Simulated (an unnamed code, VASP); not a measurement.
**One calculation of N, two programs**

INCAR

```
SYSTEM = N
  PREC = Accurate
  ENCUT = 1330
  EDIFF = 1E-7
  ISMEAR = 0
  SIGMA = 0.02
  LREAL = .FALSE.
  LASPH = .TRUE.
  NELM = 120
  ALGO = Normal
  ISIF = 3
  LWAVE = .FALSE.
  LCHARG = .FALSE.
  GGA = PE
  IBRION = 2
  NSW = 100
  EDIFFG = -0.01
  GGA_COMPAT = .FALSE.
  NELMIN = 4
```

KPOINTS

```
regular mesh
0
G
  6 6 4
  0 0 0
```

File POSCAR:

```
N
1.0
    4.4298367306      0.0000000000      0.0000000000
    0.0000000000      4.4298367306      0.0000000000
    0.0000000000      0.0000000000      5.7498034469
N
4
Direct
    0.9120522531      0.9120522531      0.0000000000
    0.5879477469      0.4120522531      0.5000000000
    0.0879477469      0.0879477469      0.0000000000
    0.4120522531      0.5879477469      0.5000000000
```

Input for the unnamed code:

```yaml
crystal:
  lattice:
    - [4.4298367306, 0.0, 0.0]
    - [0.0, 4.4298367306, 0.0]
    - [0.0, 0.0, 5.7498034469]
  atoms:
    - { symbol: "N", position: [0.9120522531, 0.9120522531, 0.0] }
    - { symbol: "N", position: [0.5879477469, 0.4120522531, 0.5] }
    - { symbol: "N", position: [0.0879477469, 0.0879477469, 0.0] }
    - { symbol: "N", position: [0.4120522531, 0.5879477469, 0.5] }
basis:
  ecutwfc: 420
kpoints:
  mp_grid: { grid: [6, 6, 4] }
hamiltonian:
  xc: pbe
scf:
  occupations: { method: gaussian, width: 0.02 }
output:
  forces: true
  stress: true
  eigenvalues: true
relax:
  adjacent_minimum: "off"
  f_tol: 0.01
  max_steps: 80
  cell: { stress_tol: 0.05 }
```

Alike in both runs: task relaxation of cell and atoms; functional PBE; k mesh 6 × 6 × 4; occupations gaussian, width 0.02 eV; no spin polarisation.

```csv
,VASP,unnamed code
version,VASP 6.6.1,unnamed code
potentials or method,"VASP PAW PBE potentials, release 64 (N_h)","scalar-relativistic, plane waves, PAW"
plane-wave cutoff (eV),1330,420
valence electrons in the cell,20,20
```

The unnamed code gave:

- gap on the k mesh at the Fermi level, each at its own relaxed structure (eV): 7.38
- relaxed volume (Å³/atom): 28.21
- relaxed length of the cell vector where the two differ most in proportion (Å): 5.750

Q: Estimate VASP's values.

A: gap on the k mesh at the Fermi level, each at its own relaxed structure (eV): 7.36; relaxed volume (Å³/atom): 27.81; relaxed length of the cell vector where the two differ most in proportion (Å): 5.719.
